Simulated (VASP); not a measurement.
Te2Mo, 9 atoms in the cell. The cell holds a disordered packing, 9 atoms: a = 6.815 Å, b = 6.162 Å, c = 6.548 Å, α = 97.30°, β = 86.46°, γ = 87.89°. 

| Item | Value |
| --- | --- |
| Program | VASP 6.6.1 |
| Task | relaxation of cell and atoms |
| Functional | PBE |
| Dispersion | D3(BJ) |
| Potentials or basis | VASP PAW PBE potentials, release 64 (Te, Mo_sv) |
| Cutoff | 600 eV |
| k mesh | 2 × 2 × 2, shifted |
| Occupations | gaussian, width 0.1 eV |
| Spin | no spin polarisation |
| Dipole correction | no |
| Further INCAR settings | ALGO = Normal; EDIFF = 1e-07; ISYM = 0; IBRION = 2; EDIFFG = -0.04; NSW = 90; ISIF = 3 |

Potentials or basis: VASP PAW PBE potentials, release 64 (Te, Mo_sv).

Run with:

```bash
$ cat potpaw_PBE.64/Te/POTCAR potpaw_PBE.64/Mo_sv/POTCAR > POTCAR
$ mpirun -np 1 vasp_std > vasp.out
```

Hardware: 1 thread of AMD EPYC 9R45 96-Core Processor (Zen 5), with other jobs on the host.

Problem. Estimate the wall time of this run.

Solution. Wall time 34 min on 1 thread of AMD EPYC 9R45 96-Core Processor (Zen 5), with other jobs on the host, peak memory 0.41 GiB. Counts: scf iterations 615, k points 4, ion steps 45.
